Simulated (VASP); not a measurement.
# Si63W (a cell with a defect) in VASP: notebook, part 2 of 2

VASP 6.6.1.

### 3 Single point, PBE, collinear spin

The input, INCAR:

```
PREC = Accurate
ENCUT = 520
EDIFF = 1E-6
ISMEAR = 0
SIGMA = 0.05
LREAL = Auto
LASPH = T
NELM = 150
ALGO = Normal
ISIF = 2
LWAVE = F
LCHARG = F
ISPIN = 2
MAGMOM = 0.87 0 0 0 0 0 0 0 0 0 0 0 0 0 0 0 0 0 0 0 0.2 0 0 0 0 0 0 0.2 0 0 0 0 0.2 0 0 0 0 0 0 0 0 0 0 0 0 0 0 0 0 0 0 0 0 0 0.2 0 0 0 0 0 0 0 0 0
LORBIT = 11
LMAXMIX = 4
GGA = PE
NBANDS = 175
NELECT = 265.0
LUSENCCL = F
```

The input, KPOINTS:

```
Automatic mesh
0
Gamma
  1 1 1
```

The input, POSCAR:

```
Si63W
1.0
    6.6508880000      6.6508890000      3.8447710000
   -9.9763330000      3.3254440000      1.9223860000
    3.3254440000     -9.9763330000      9.6119280000
W Si
1 63
Direct
    0.1303536647      0.9724360890      0.9673926373
    0.3802663881      0.7056777621      0.7051407424
    0.1339313952      0.7081366093      0.2059053469
    0.6326349233      0.4536954395      0.4543421311
    0.8881459501      0.1994919948      0.2004898217
    0.3804899955      0.4508746057      0.9550125092
    0.6311035356      0.2055400182      0.7023796599
    0.1329364332      0.4544618239      0.4541668039
    0.3860930071      0.2020646515      0.2006292425
    0.1332450271      0.2049446972      0.7041254559
    0.8823767666      0.9537572077      0.4562801998
    0.6418180934      0.9541046361      0.9554824507
    0.8817955419      0.7049372547      0.7058630227
    0.3835205863      0.9551915771      0.4545425687
    0.6337895287      0.7015618948      0.2052908311
    0.8860784059      0.4568961761      0.9537620801
    0.1196256867      0.5544664769      0.0457125218
    0.3652638262      0.2919033606      0.7964401144
    0.6166605442      0.0460270241      0.5439164450
    0.1188270866      0.2955630280      0.2952947799
    0.3759298805      0.0428089460      0.0416154758
    0.1165238451      0.0454028474      0.5445941383
    0.8652836560      0.7924679621      0.2982250421
    0.6133065831      0.7946821194      0.7948051609
    0.8655550114      0.5451397282      0.5457376315
    0.3674462665      0.7960672346      0.2951923554
    0.6120421473      0.5382667320      0.0461874549
    0.1151346870      0.8030362597      0.8022498021
    0.3647657525      0.5460632263      0.5457021712
    0.8639951184      0.2997508129      0.7922046703
    0.6209081214      0.2947772407      0.2947062374
    0.8755415022      0.0397636412      0.0398036753
    0.0408183635      0.1498816338      0.9512570757
    0.2916838445      0.8844996983      0.7062127396
    0.5436321156      0.6334797558      0.4553274609
    0.0428684312      0.8863029103      0.2099110538
    0.2984802951      0.6342790732      0.9539418740
    0.0446030626      0.6342449071      0.4555873881
    0.7997766651      0.3808576678      0.2039048998
    0.5401164659      0.3837310216      0.7049336630
    0.7957712991      0.1336300349      0.4540299924
    0.2959700761      0.3827483744      0.2046807829
    0.5547479667      0.1332067902      0.9534583154
    0.0458811599      0.3861193647      0.7047391660
    0.2943843585      0.1339816863      0.4540590626
    0.7916594669      0.8829391361      0.7049570413
    0.5471917410      0.8829023880      0.2052277197
    0.7852324456      0.6277536366      0.9538469405
    0.2030991383      0.6189825414      0.7961174784
    0.4533172800      0.3660671473      0.5445022526
    0.7098847103      0.1143146380      0.2926592123
    0.2023680970      0.3734912115      0.0484797533
    0.4573147347      0.1141814872      0.7943694757
    0.2084787873      0.1171261150      0.2935273571
    0.9478928892      0.8536179876      0.0480016270
    0.7029747859      0.8654674012      0.5453484409
    0.9567136271      0.6141260625      0.2948400607
    0.4634763144      0.8639087137      0.0437115676
    0.7014922795      0.6147822504      0.7940193622
    0.2050638178      0.8664528865      0.5452196873
    0.4543825659      0.6151034267      0.2950633421
    0.9555171404      0.3656888187      0.5442998291
    0.7105572506      0.3650270397      0.0446438419
    0.9486672907      0.1178965782      0.7897546784
```

Potentials or basis: VASP PAW PBE potentials, release 64 (W_sv, Si).

Command:

```sh
cat potpaw_PBE.64/W_sv/POTCAR potpaw_PBE.64/Si/POTCAR > POTCAR
mpirun -np 1 vasp_gam > vasp.out
```

Wall time 3.5 min (1 × NVIDIA H100 80GB with 1 thread of AMD EPYC 7R13 (Zen 3), shared host); peak memory 2 GiB.

The run converged. Its results:

* Free energy: -348.8775 eV
* Largest force: 0.367 eV/Å
* Net moment: -1.02 μB per cell
* Site moments: W -0.71; Si +0.00, -0.00, +0.01, +0.02, -0.01 (each value once) μB
* Valence electrons inside the program's atomic spheres: W 12.05; Si 1.68, 1.67, 1.66, 1.69, 1.72, 1.73 (each value once)

Forces on the atoms (eV/Å):
```
W   -0.173 -0.149 -0.287
Si  -0.011 -0.054 -0.038
Si   0.021 -0.022  0.002
Si  -0.098 -0.089  0.026
Si   0.012  0.007  0.095
Si  -0.012  0.028 -0.023
Si   0.032  0.005 -0.016
Si  -0.013 -0.004  0.005
Si  -0.100 -0.080 -0.022
Si  -0.005  0.019  0.031
Si  -0.036  0.026  0.018
Si   0.027  0.040 -0.118
Si  -0.112 -0.113 -0.095
Si   0.003  0.008  0.046
Si  -0.006 -0.026  0.025
Si   0.015 -0.010  0.015
Si  -0.007 -0.022 -0.035
Si  -0.014  0.009  0.000
Si   0.006  0.009 -0.002
Si   0.012  0.009  0.012
Si   0.033  0.059  0.230
Si  -0.027  0.019 -0.015
Si   0.000 -0.016 -0.061
Si  -0.013  0.024  0.018
Si   0.061  0.050  0.006
Si   0.026 -0.008 -0.040
Si  -0.015 -0.009  0.040
Si   0.088 -0.113  0.051
Si  -0.020 -0.005 -0.047
Si  -0.028 -0.003  0.034
Si   0.086  0.086 -0.001
Si  -0.017  0.010  0.101
Si   0.056  0.045  0.018
Si  -0.054  0.230  0.055
Si   0.005  0.027  0.013
Si   0.075  0.014  0.099
Si  -0.007 -0.001 -0.008
Si   0.005  0.017  0.013
Si  -0.017  0.002 -0.020
Si   0.043 -0.019 -0.026
Si   0.011  0.000  0.005
Si  -0.017  0.004 -0.002
Si  -0.059  0.054 -0.032
Si  -0.006  0.003 -0.053
Si   0.016 -0.038  0.022
Si  -0.078  0.079  0.074
Si  -0.016 -0.050  0.047
Si   0.033 -0.001 -0.152
Si   0.119 -0.036  0.023
Si   0.036  0.012  0.008
Si   0.002 -0.008 -0.023
Si   0.009  0.037  0.114
Si  -0.006  0.002  0.010
Si   0.006 -0.019 -0.041
Si   0.031  0.052  0.042
Si  -0.005  0.012 -0.041
Si  -0.012  0.020 -0.016
Si   0.060 -0.087 -0.046
Si   0.067 -0.017  0.052
Si  -0.025 -0.059 -0.055
Si  -0.021  0.004 -0.003
Si   0.005 -0.001  0.007
Si  -0.006  0.014  0.039
Si   0.036  0.021 -0.075
```

Levels at points of the mesh, in eV from the Fermi level:
Spin up:
| k point | band 129 | band 130 | band 131 | band 132 | band 133 | band 134 | band 135 | band 136 |
| --- | --- | --- | --- | --- | --- | --- | --- | --- |
| (0.00, 0.00, 0.00) | -0.36 | -0.29 | -0.20 | -0.08 | 0.35 | 0.54 | 1.14 | 1.19 |
Spin down:
| k point | band 129 | band 130 | band 131 | band 132 | band 133 | band 134 | band 135 | band 136 | band 137 | band 138 |
| --- | --- | --- | --- | --- | --- | --- | --- | --- | --- | --- |
| (0.00, 0.00, 0.00) | -0.41 | -0.31 | -0.21 | -0.09 | -0.04 | 0.03 | 1.06 | 1.11 | 1.19 | 1.20 |

Caveat: the k points lie up to 0.67 Å⁻¹ apart; the cell carries a net charge on a neutralising background, which shifts energy and pressure; the cell is charged against a uniform background, so pressure and absolute levels hang on convention; spin-orbit coupling is left out, which moves the levels of the heavy elements.

### 4 Relaxation of the atoms, PBE, collinear spin

The input, INCAR:

```
PREC = Accurate
ENCUT = 520
EDIFF = 1E-7
ISMEAR = 0
SIGMA = 0.05
LREAL = Auto
LASPH = True
NELM = 150
ALGO = Normal
ISIF = 2
LWAVE = False
LCHARG = False
ISPIN = 2
MAGMOM = 0.5 0 0 0 0 0 0 0 0 0 0 0 0 0 0 0 0 0 0 0 0.5 0 0 0 0 0 0 0.5 0 0 0 0 0.5 0 0 0 0 0 0 0 0 0 0 0 0 0 0 0 0 0 0 0 0 0 0.5 0 0 0 0 0 0 0 0 0
LORBIT = 11
LMAXMIX = 4
GGA = PE
IBRION = 2
NSW = 50
EDIFFG = -0.05
LUSENCCL = False
```

KPOINTS is that of step 3.

The input, POSCAR:

```
Si63W
1.0
    6.6508880000      6.6508890000      3.8447710000
   -9.9763330000      3.3254440000      1.9223860000
    3.3254440000     -9.9763330000      9.6119280000
W Si
1 63
Direct
    0.1358598364      0.9582645468      0.9583963503
    0.3841010000      0.7053000000      0.7053000000
    0.1341010000      0.7053000000      0.2053000000
    0.6341010000      0.4553000000      0.4553000000
    0.8841010000      0.2053000000      0.2053000000
    0.3841010000      0.4553000000      0.9553000000
    0.6341010000      0.2053000000      0.7053000000
    0.1341010000      0.4553000000      0.4553000000
    0.3841010000      0.2053000000      0.2053000000
    0.1341010000      0.2053000000      0.7053000000
    0.8841010000      0.9553000000      0.4553000000
    0.6341010000      0.9553000000      0.9553000000
    0.8841010000      0.7053000000      0.7053000000
    0.3841010000      0.9553000000      0.4553000000
    0.6341010000      0.7053000000      0.2053000000
    0.8841010000      0.4553000000      0.9553000000
    0.1158990000      0.5447000000      0.0447000000
    0.3658990000      0.2947000000      0.7947000000
    0.6158990000      0.0447000000      0.5447000000
    0.1158990000      0.2947000000      0.2947000000
    0.3678977553      0.0443632569      0.0397837317
    0.1158990000      0.0447000000      0.5447000000
    0.8658990000      0.7947000000      0.2947000000
    0.6158990000      0.7947000000      0.7947000000
    0.8658990000      0.5447000000      0.5447000000
    0.3658990000      0.7947000000      0.2947000000
    0.6158990000      0.5447000000      0.0447000000
    0.1176061755      0.7990171402      0.7927912721
    0.3658990000      0.5447000000      0.5447000000
    0.8658990000      0.2947000000      0.7947000000
    0.6158990000      0.2947000000      0.2947000000
    0.8658990000      0.0447000000      0.0447000000
    0.0460333425      0.1356090924      0.9545034484
    0.2947000000      0.8841010000      0.7053000000
    0.5447000000      0.6341010000      0.4553000000
    0.0447000000      0.8841010000      0.2053000000
    0.2947000000      0.6341010000      0.9553000000
    0.0447000000      0.6341010000      0.4553000000
    0.7947000000      0.3841010000      0.2053000000
    0.5447000000      0.3841010000      0.7053000000
    0.7947000000      0.1341010000      0.4553000000
    0.2947000000      0.3841010000      0.2053000000
    0.5447000000      0.1341010000      0.9553000000
    0.0447000000      0.3841010000      0.7053000000
    0.2947000000      0.1341010000      0.4553000000
    0.7947000000      0.8841010000      0.7053000000
    0.5447000000      0.8841010000      0.2053000000
    0.7947000000      0.6341010000      0.9553000000
    0.2053000000      0.6158990000      0.7947000000
    0.4553000000      0.3658990000      0.5447000000
    0.7053000000      0.1158990000      0.2947000000
    0.2053000000      0.3658990000      0.0447000000
    0.4553000000      0.1158990000      0.7947000000
    0.2053000000      0.1158990000      0.2947000000
    0.9579093141      0.8641974263      0.0430515200
    0.7053000000      0.8658990000      0.5447000000
    0.9553000000      0.6158990000      0.2947000000
    0.4553000000      0.8658990000      0.0447000000
    0.7053000000      0.6158990000      0.7947000000
    0.2053000000      0.8658990000      0.5447000000
    0.4553000000      0.6158990000      0.2947000000
    0.9553000000      0.3658990000      0.5447000000
    0.7053000000      0.3658990000      0.0447000000
    0.9553000000      0.1158990000      0.7947000000
```

Command:

```sh
cat potpaw_PBE.64/W_sv/POTCAR potpaw_PBE.64/Si/POTCAR > POTCAR
mpirun -np 1 vasp_gam > vasp.out
```

Run time: 25 min. Hardware: 1 × NVIDIA H100 80GB with 1 thread of AMD EPYC 7R13 (Zen 3), shared host; peak memory 2 GiB.

Results (log left out):

```yaml
Free_energy: -343.7667 eV
Energy_gained_by_relaxing: 6.4 meV/atom
Ionic_steps: 18
Pressure_after_relaxing: 1.6 GPa
Largest_force_after_relaxing: 0.040 eV/Å
Band_gap_on_the_k_mesh: 0.67 eV
Net_moment: 2.00 μB per cell
Site_moments: W +1.15; Si +0.00, -0.00, +0.01, +0.02, -0.02, -0.03 (each value once) μB
Valence_electrons_inside_the_program's_atomic_spheres: W 12.10; Si 1.68, 1.69, 1.67, 1.72, 1.73 (each value once)
```

Forces on the atoms (eV/Å):
```
W    0.007 -0.012  0.037
Si  -0.002 -0.001 -0.022
Si   0.010 -0.023 -0.007
Si   0.006 -0.008 -0.014
Si  -0.011 -0.006 -0.004
Si   0.005  0.002 -0.003
Si  -0.005  0.022 -0.015
Si   0.005  0.011  0.011
Si   0.012  0.009 -0.015
Si  -0.006 -0.006 -0.003
Si  -0.013  0.010 -0.015
Si   0.009 -0.002  0.001
Si   0.002 -0.009 -0.005
Si   0.000 -0.001 -0.005
Si   0.002  0.003  0.004
Si  -0.002 -0.002  0.002
Si   0.004 -0.001  0.006
Si  -0.006  0.019 -0.013
Si   0.005  0.012 -0.007
Si   0.006 -0.003  0.010
Si   0.015  0.008 -0.002
Si  -0.021  0.003  0.010
Si   0.008 -0.004  0.012
Si   0.010  0.004 -0.006
Si  -0.005 -0.008 -0.010
Si  -0.001  0.003  0.010
Si   0.015  0.006  0.005
Si   0.000 -0.022  0.003
Si   0.005 -0.005  0.000
Si   0.009 -0.004  0.007
Si  -0.007  0.001  0.017
Si  -0.017 -0.011  0.002
Si   0.003 -0.010 -0.011
Si   0.006 -0.001  0.005
Si   0.016 -0.010  0.003
Si   0.006 -0.002 -0.003
Si  -0.005 -0.009  0.010
Si   0.000  0.004 -0.015
Si   0.005 -0.003  0.006
Si  -0.011  0.017 -0.007
Si   0.009 -0.005  0.004
Si  -0.008 -0.007  0.007
Si  -0.012  0.025  0.008
Si  -0.006  0.002 -0.006
Si   0.008  0.010  0.008
Si  -0.004  0.012  0.000
Si   0.004 -0.009  0.005
Si  -0.009 -0.009 -0.012
Si  -0.026  0.006  0.010
Si  -0.006  0.003 -0.002
Si  -0.001 -0.009  0.007
Si   0.001 -0.006 -0.004
Si  -0.010  0.005  0.008
Si   0.001 -0.001  0.008
Si  -0.023  0.019 -0.008
Si   0.016  0.004 -0.010
Si  -0.003  0.015  0.005
Si   0.009 -0.019  0.008
Si  -0.004 -0.005  0.005
Si  -0.013 -0.004 -0.006
Si   0.007 -0.009 -0.002
Si   0.007  0.006 -0.012
Si   0.008  0.000  0.009
Si  -0.002  0.004 -0.008
```

Stress tensor (GPa, compression positive):
```
 1.00 -0.67 -0.41
-0.67  1.52 -0.42
-0.41 -0.42  2.23
```

The path:
| step | energy change (eV) | largest force (eV/Å) | pressure (GPa) |
| --- | --- | --- | --- |
| 1 | 0.0000 | 1.7937 | 1.86 |
| 2 | -0.2681 | 0.6729 | 1.72 |
| 3 | -0.2681 | 0.6825 | 1.72 |
| 4 | -0.3160 | 0.1832 | 1.69 |
| 5 | -0.3183 | 0.3575 | 1.69 |
| 6 | -0.3359 | 0.2234 | 1.68 |
| 7 | -0.3433 | 0.2128 | 1.66 |
| 8 | -0.3583 | 0.1496 | 1.66 |
| 9 | -0.3669 | 0.1539 | 1.65 |
| 10 | -0.3800 | 0.1016 | 1.64 |
| 11 | -0.3875 | 0.1654 | 1.63 |
| 12 | -0.3977 | 0.0673 | 1.61 |
| 13 | -0.3990 | 0.0932 | 1.60 |
| 14 | -0.4039 | 0.0513 | 1.60 |
| 15 | -0.4042 | 0.0588 | 1.60 |
| 16 | -0.4074 | 0.0706 | 1.59 |
| 17 | -0.4078 | 0.0801 | 1.58 |
| 18 | -0.4102 | 0.0397 | 1.58 |

Final structure:
```
CELL_PARAMETERS angstrom
6.65089 6.65089 3.84477
-9.97633 3.32544 1.92239
3.32544 -9.97633 9.61193
ATOMIC_POSITIONS crystal
W 0.12936 0.96995 0.96500
Si 0.38117 0.70540 0.70501
Si 0.13390 0.70832 0.20568
Si 0.63277 0.45424 0.45460
Si 0.88831 0.19980 0.20055
Si 0.38058 0.45157 0.95516
Si 0.63113 0.20532 0.70321
Si 0.13286 0.45440 0.45424
Si 0.38592 0.20287 0.20159
Si 0.13328 0.20410 0.70431
Si 0.88231 0.95365 0.45649
Si 0.64177 0.95447 0.95559
Si 0.88162 0.70486 0.70551
Si 0.38386 0.95549 0.45430
Si 0.63359 0.70229 0.20505
Si 0.88582 0.45651 0.95382
Si 0.11948 0.55438 0.04547
Si 0.36508 0.29157 0.79700
Si 0.61664 0.04673 0.54431
Si 0.11891 0.29587 0.29531
Si 0.37420 0.04342 0.04222
Si 0.11645 0.04447 0.54481
Si 0.86494 0.79267 0.29808
Si 0.61379 0.79477 0.79515
Si 0.86579 0.54528 0.54558
Si 0.36741 0.79644 0.29487
Si 0.61212 0.53907 0.04606
Si 0.11556 0.80109 0.80003
Si 0.36513 0.54584 0.54543
Si 0.86433 0.29940 0.79243
Si 0.62083 0.29493 0.29491
Si 0.87551 0.03974 0.03998
Si 0.04161 0.15006 0.95193
Si 0.29251 0.88394 0.70539
Si 0.54388 0.63412 0.45523
Si 0.04302 0.88664 0.21019
Si 0.29822 0.63450 0.95361
Si 0.04455 0.63401 0.45526
Si 0.79922 0.38073 0.20361
Si 0.54017 0.38350 0.70560
Si 0.79575 0.13373 0.45406
Si 0.29626 0.38340 0.20492
Si 0.55345 0.13290 0.95421
Si 0.04582 0.38495 0.70444
Si 0.29414 0.13414 0.45452
Si 0.79168 0.88311 0.70521
Si 0.54677 0.88337 0.20467
Si 0.78602 0.62806 0.95397
Si 0.20343 0.61752 0.79525
Si 0.45377 0.36606 0.54498
Si 0.70988 0.11444 0.29256
Si 0.20289 0.37399 0.04868
Si 0.45696 0.11366 0.79481
Si 0.20824 0.11740 0.29404
Si 0.94861 0.85383 0.04822
Si 0.70284 0.86616 0.54576
Si 0.95631 0.61407 0.29456
Si 0.46261 0.86462 0.04333
Si 0.70195 0.61471 0.79413
Si 0.20566 0.86578 0.54460
Si 0.45461 0.61589 0.29504
Si 0.95545 0.36580 0.54442
Si 0.70964 0.36507 0.04447
Si 0.94911 0.11771 0.79042
```

Levels at points of the mesh, in eV from the valence-band top:
Spin up:
| k point | band 130 | band 131 | band 132 | band 133 | band 134 | band 135 | band 136 | band 137 | band 138 | band 139 |
| --- | --- | --- | --- | --- | --- | --- | --- | --- | --- | --- |
| (0.00, 0.00, 0.00) | -0.46 | -0.35 | -0.24 | -0.08 | 0.00 | 0.97 | 1.02 | 1.04 | 1.09 | 1.19 |
Spin down:
```csv
k point,band 128,band 129,band 130,band 131,band 132,band 133,band 134,band 135,band 136,band 137
"(0.00, 0.00, 0.00)",-0.54,-0.50,-0.42,-0.32,-0.23,0.67,0.72,1.03,1.08,1.15
```

Caveat: the k points lie up to 0.67 Å⁻¹ apart; spin-orbit coupling is left out, which moves the levels of the heavy elements; the relaxation stopped at a loose force limit of 0.05 eV/Å, so its end isn't a converged minimum.
